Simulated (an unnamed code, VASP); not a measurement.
## One calculation of WSe2, two programs

Contents of INCAR:

```
ALGO = Normal
EDIFF = 1E-6
ENCUT = 500
GGA = PE
GGA_COMPAT = False
ISIF = 2
ISMEAR = 0
ISYM = 0
IVDW = 12
LASPH = True
LCHARG = True
LELF = True
LREAL = False
LVHAR = True
LWAVE = False
NBANDS = 35
NELM = 120
PREC = Accurate
SIGMA = 0.02
```

File KPOINTS:

```
k-points
0
Gamma
  9 9 2
```

Contents of POSCAR:

```
WSe2
1.0
    3.2791059040      0.0000000000      0.0000000000
   -1.6395529520      2.8397890146      0.0000000000
    0.0000000000      0.0000000000     12.7875318976
W Se
2 4
Direct
    0.6666666667      0.3333333333      0.2500772561
    0.3333333333      0.6666666667      0.7499227439
    0.3333333333      0.6666666667      0.3817713524
    0.6666666667      0.3333333333      0.8816181656
    0.3333333333      0.6666666667      0.1183818344
    0.6666666667      0.3333333333      0.6182286476
```

Input for the unnamed code:

```yaml
crystal:
  lattice:
    - [3.279105904, 0.0, 0.0]
    - [-1.639552952, 2.8397890146, 0.0]
    - [0.0, 0.0, 12.7875318976]
  atoms:
    - { symbol: W, position: [0.6666666667, 0.3333333333, 0.2500772561] }
    - { symbol: W, position: [0.3333333333, 0.6666666667, 0.7499227439] }
    - { symbol: Se, position: [0.3333333333, 0.6666666667, 0.3817713524] }
    - { symbol: Se, position: [0.6666666667, 0.3333333333, 0.8816181656] }
    - { symbol: Se, position: [0.3333333333, 0.6666666667, 0.1183818344] }
    - { symbol: Se, position: [0.6666666667, 0.3333333333, 0.6182286476] }
  symmetry: { detect: false }
basis:
  ecutwfc: 420
kpoints:
  mp_grid: { grid: [9, 9, 2] }
hamiltonian:
  xc: pbe
  dispersion: d3bj
scf:
  occupations: { method: gaussian, width: 0.02 }
output:
  forces: true
  eigenvalues: true
  stress: true
```

Alike in both runs: task single point; functional PBE; dispersion D3(BJ); k mesh 9 × 9 × 2; occupations gaussian, width 0.02 eV; no spin polarisation.

|  | VASP | unnamed code |
| --- | --- | --- |
| version | VASP 6.6.1 | unnamed code |
| potentials or method | VASP PAW PBE potentials, release 64 (W_sv, Se) | scalar-relativistic, plane waves, PAW |
| plane-wave cutoff (eV) | 500 | 420 |
| valence electrons in the cell | 52 | 92 |

The unnamed code gave:

| Item | Value |
| --- | --- |
| gap on the k mesh at the Fermi level (eV) | 1.00 |
| pressure (GPa) | 0.0 |
| traceless stress, the component that is largest in VASP (GPa) | 0.02 |
| rms of the force components (eV/Å) | 0.002 |

Question: Which values does VASP return?

Answer: gap on the k mesh at the Fermi level (eV): 0.99; pressure (GPa): 0.3; traceless stress, the component that is largest in VASP (GPa): 0.10; rms of the force components (eV/Å): 0.025.

Atom by atom the forces differ by 0.023 eV/Å (rms over components). VASP's potentials hold 52 valence electrons a cell and the unnamed code's 92, so a difference there can come from the potentials and not from the codes.

Neither program's run includes spin-orbit coupling.

Cost of the runs:

- unnamed code: 26 s of wall time on 1 thread of an Intel Xeon 6975P-C (Granite Rapids), started by `dft run input.yaml --threads 1 --pin off --max-ram 2560MiB --backend cpu --events-out ev --progress --plain --runs-dir out`.

Each time is that of a single run on a host shared with other jobs, which can slow it. A time includes anything else that the run computed. The unnamed code was a development build.
